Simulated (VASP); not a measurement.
# AlRu (v.n1) in VASP: single point with PBE

Aim: the single point of AlRu (v.n1) with PBE.

Program: VASP 6.6.1. These are calculated values, not measurements. Logs are shortened: lines on timing, memory, paths and dates and some standing lists are left out, and cuts for length are marked.

## Step 1: The cell of the first run

The cell holds a slab with vacuum, 8 atoms: a = 4.248 Å, b = 5.203 Å, c = 17.679 Å, α = 90.00°, β = 90.00°, γ = 90.00°.

## Step 2: Single point, PBE

Contents of INCAR:

```
ALGO = Normal ; DIPOL = 0.5 0.5 0.500
EDIFF = 1E-6 ; ENCUT = 520
GGA = PE ; IDIPOL = 3
ISIF = 2 ; ISMEAR = 1
LASPH = T ; LCHARG = T
LDIPOL = T ; LELF = T
LREAL = F ; LVACPOTAV = T
LVHAR = T ; LWAVE = F
NBANDS = 44 ; NELM = 100
PREC = Accurate ; SIGMA = 0.1
```

Contents of KPOINTS:

```
k-points
0
Gamma
  10 8 1
```

Contents of POSCAR:

```
AlRu
1.0
    4.2479899936      0.0000000000      0.0000000000
    0.0000000000      5.2027039355      0.0000000000
    0.0000000000      0.0000000000     17.6788750521
Ru Al
4 4
Direct
    0.0000000000      0.0004341522      0.4016209271
    0.5000000000      0.6738599912      0.4612784119
    0.0000000000      0.3261403698      0.5387214279
    0.5000000000     -0.0004346395      0.5983791895
    0.0000000000      0.4932211216      0.4042073034
    0.5000000000      0.1731319923      0.4639479925
    0.0000000000      0.8268686185      0.5360521970
    0.5000000000      0.5067783938      0.5957925507
```

Potentials or basis: VASP PAW PBE potentials, release 64 (Ru_pv, Al).

Run with:

```sh
$ cat potpaw_PBE.64/Ru_pv/POTCAR potpaw_PBE.64/Al/POTCAR > POTCAR
$ mpirun -np 1 vasp_std > vasp.out
```

OUTCAR:

```text
EDIFF = 1E-6
   ENCUT = 520
   GGA = PE
   ISIF = 2
   ISMEAR = 1
   LASPH = T
   LREAL = F
   NELM = 100
   PREC = Accurate

 ion  position               nearest neighbor table
   1  0.000  0.000  0.402-   7 2.54   6 2.56   6 2.56   5 2.56   5 2.64   2 2.92   2 2.92   3 2.96

   2  0.500  0.674  0.461-   8 2.53   5 2.53   5 2.53   6 2.60   6 2.61   7 2.63   7 2.63   1 2.92
                             1 2.92   4 2.96   3 3.11   3 3.11
   3  0.000  0.326  0.539-   5 2.53   8 2.53   8 2.53   7 2.60   7 2.61   6 2.63   6 2.63   4 2.92
                             4 2.92   1 2.96   2 3.11   2 3.11
   4  0.500  1.000  0.598-   6 2.54   7 2.56   7 2.56   8 2.56   8 2.64   3 2.92   3 2.92   2 2.96

   5  0.000  0.493  0.404-   3 2.53   2 2.53   2 2.53   1 2.56   1 2.64   6 2.90   6 2.90   7 2.91

   6  0.500  0.173  0.464-   4 2.54   1 2.56   1 2.56   2 2.60   2 2.61   3 2.63   3 2.63   5 2.90
                             5 2.90   8 2.91   7 3.06   7 3.06
   7  0.000  0.827  0.536-   1 2.54   4 2.56   4 2.56   3 2.60   3 2.61   2 2.63   2 2.63   8 2.90
                             8 2.90   5 2.91   6 3.06   6 3.06
   8  0.500  0.507  0.596-   2 2.53   3 2.53   3 2.53   4 2.56   4 2.64   7 2.90   7 2.90   6 2.91

  LATTYP: Found a simple orthorhombic cell.
 ALAT       =     4.2479899936
 B/A-ratio  =     1.2247448660
 C/A-ratio  =     4.1617035536

  Lattice vectors:

 A1 = (   4.2479899936,   0.0000000000,   0.0000000000)
 A2 = (   0.0000000000,   5.2027039355,   0.0000000000)
 A3 = (   0.0000000000,   0.0000000000,  17.6788750521)

Analysis of symmetry for initial positions (statically):
=====================================================================
 Subroutine PRICEL returns:
 Original cell was already a primitive cell.

 Routine SETGRP: Setting up the symmetry group for a
 simple orthorhombic supercell.

 Subroutine GETGRP returns: Found  4 space group operations
 (whereof  2 operations were pure point group operations)
 out of a pool of  8 trial point group operations.

The static configuration has the point symmetry C_1h.
 The point group associated with its full space group is C_2h.

Analysis of symmetry for dynamics (positions and initial velocities):
=====================================================================
 Subroutine PRICEL returns:
 Original cell was already a primitive cell.

 Routine SETGRP: Setting up the symmetry group for a
[... 121 lines left out ...]
   EDIFFG = 0.1E-04   stopping-criterion for IOM
   NSW    =      0    number of steps for IOM
   IBRION =     -1    ionic relax: 0-MD 1-quasi-New 2-CG
   NFREE  =      0    steps in history (QN), initial steepest desc. (CG)
   ISIF   =      2    stress and relaxation
   ISYM   =      2    0-nonsym 1-usesym 2-fastsym
   POTIM  = 0.5000    time-step for ionic-motion
   TEBEG  =    0.0;   TEEND  =   0.0 temperature during run
   PSTRESS=    0.0 pullay stress
   NELECT =      68.0000    total number of electrons
   NUPDOWN=      -1.0000    fix difference up-down
   EMIN   =  10.00;   EMAX   =-10.00  energy-range for DOS
   EFERMI =   0.00;   METHOD = LEGACY
   ISMEAR =     1;   SIGMA  =   0.10  broadening in eV -4-tet -1-fermi 0-gaus
   EFERMI_NEDOS =   21; number of points for ismear=-14 and -15
   IALGO  =     38    algorithm
   IMIX   =      4    mixing-type and parameters
     AMIX     =   0.40;   BMIX     =  1.00
     AMIX_MAG =   1.60;   BMIX_MAG =  1.00
  volume/ion in A,a.u.               =      48.84       329.59
  Fermi-wavevector in a.u.,A,eV,Ry     =   0.914019  1.727246 11.366734  0.835431
  Thomas-Fermi vector in A             =   2.038598
   LORBIT       =      0    0 simple, 1 ext, 2 COOP (PROOUT), +10 PAW based schemes
   GGA     = PE    functional components
   LHFCALC =     F    Hartree Fock is set to
   AEXX    =    0.0000 exact exchange contribution
   IVDW    =     0    specifies the selected vdW correction
   LEPSILON=     F    determine dielectric tensor
   LRPA    =     F    only Hartree local field effects (RPA)
 non-spin polarized calculation
 Methfessel and Paxton  Order N= 1 SIGMA  =   0.10
  energy-cutoff  :      520.00
  volume of cell :      390.72
 maximum number of plane-waves:     10560
 NGX is ok and might be reduce to    32
   NGX = 15   NGY = 19   NGZ = 65

 number of electron      67.9999983 magnetization

 dipolmoment           0.000000      0.000000      0.000053 electrons x Angstroem

 Free energy of the ion-electron system (eV)
  ---------------------------------------------------
  ext. energy  EPLUGINS =         0.00000000
  ---------------------------------------------------
  free energy    TOTEN  =       -50.01007118 eV

  energy without entropy =      -50.00805507  energy(sigma->0) =      -50.00939914

 E-fermi :  -0.1430     XC(G=0):  -4.6459

 val. band max:       -0.1460140125   @ k =   0.1000   0.5000   0.0000
 cond. band min:      -0.1288950766   @ k =   0.2000   0.1250   0.0000
 fundamental gap:      0.0171189359
 Fermi energy:        -0.1429925354

 k-point     1 :       0.0000    0.0000    0.0000
  band No.  band energies     occupation
      1     -42.2402      2.00000
      2     -42.2229      2.00000
      3     -42.2105      2.00000
      4     -42.1807      2.00000
      5     -42.1493      2.00000
      6     -42.0973      2.00000
[... 1117 lines left out ...]
     43       4.1366      0.00000
     44       4.1367      0.00000

 [... further k-points ...]
[... 5 lines left out ...]
  --------------------------------------------------------------------------------------
  -------------------------------------------------------------------------------------
  Total       -4.9299884     -6.9258430      0.0173831      0.0000000     -0.0203533      0.0000000
  in kB      -20.2157218    -28.3998472      0.0712805      0.0000000     -0.0834599      0.0000000
  external PRESSURE =     -16.1814295 kB  Pullay stress =       0.0000000 kB

 VOLUME and BASIS-vectors are now :
 -----------------------------------------------------------------------------
  energy-cutoff  :      520.00
  volume of cell :      390.72
      direct lattice vectors                 reciprocal lattice vectors
     4.247989994  0.000000000  0.000000000     0.235405451  0.000000000  0.000000000
     0.000000000  5.202703935  0.000000000     0.000000000  0.192207747  0.000000000
     0.000000000  0.000000000 17.678875052     0.000000000  0.000000000  0.056564685

 POSITION                                       TOTAL-FORCE (eV/Angst)
 -----------------------------------------------------------------------------------
      0.00000      0.00226      7.10021         0.000000     -0.004400     -0.011015
      2.12399      3.50589      8.15488         0.000000      0.004258     -0.006478
      0.00000      1.69681      9.52399         0.000000     -0.004258      0.006478
      2.12399      5.20044     10.57867         0.000000      0.004400      0.011015
      0.00000      2.56608      7.14593         0.000000      0.009115     -0.007124
      2.12399      0.90075      8.20208         0.000000     -0.000712      0.002124
      0.00000      4.30195      9.47680         0.000000      0.000712     -0.002124
      2.12399      2.63662     10.53294         0.000000     -0.009115      0.007124
 -----------------------------------------------------------------------------------
    total drift:                                0.000000      0.001191      0.011061

  FREE ENERGIE OF THE ION-ELECTRON SYSTEM (eV)
  ---------------------------------------------------
  free  energy   TOTEN  =       -50.0100711753 eV

  energy  without entropy=      -50.0080550741  energy(sigma->0) =      -50.00939914

 vacuum level on the upper side and lower side of the slab         4.271         4.270
```

Run time: 11 min. Hardware: 1 thread of Intel Xeon Platinum 8375C at 2.90GHz (Ice Lake), shared host; peak memory 0.67 GiB.

Results:

| Property | Result |
| --- | --- |
| Free energy | -50.0101 eV |
| Largest force | 0.012 eV/Å |
| Band gap on the k mesh | zero (band 34 reaches -0.03 eV, above the bottom of band 35 at -0.26 eV) |

Forces on the atoms (eV/Å):
```
Ru   0.000 -0.004 -0.011
Ru   0.000  0.004 -0.006
Ru   0.000 -0.004  0.006
Ru   0.000  0.004  0.011
Al   0.000  0.009 -0.007
Al   0.000 -0.001  0.002
Al   0.000  0.001 -0.002
Al   0.000 -0.009  0.007
```

Levels at points of the mesh, in eV from the Fermi level:
| k point | band 30 | band 31 | band 32 | band 33 | band 34 | band 35 | band 36 | band 37 | band 38 | band 39 |
| --- | --- | --- | --- | --- | --- | --- | --- | --- | --- | --- |
| (0.00, 0.00, 0.00) | -0.89 | -0.54 | -0.39 | -0.26 | 0.07 | 0.47 | 0.69 | 0.70 | 1.29 | 1.63 |
| (0.50, 0.00, 0.00) | -1.08 | -0.60 | -0.60 | -0.34 | -0.34 | 0.06 | 0.06 | 0.50 | 0.50 | 1.26 |
| (0.00, 0.50, 0.00) | -0.58 | -0.50 | -0.48 | -0.40 | 0.03 | 0.33 | 0.70 | 1.34 | 1.64 | 3.60 |
| (0.50, 0.50, 0.00) | -1.11 | -0.54 | -0.54 | -0.17 | -0.17 | 0.03 | 0.03 | 0.47 | 0.47 | 2.08 |
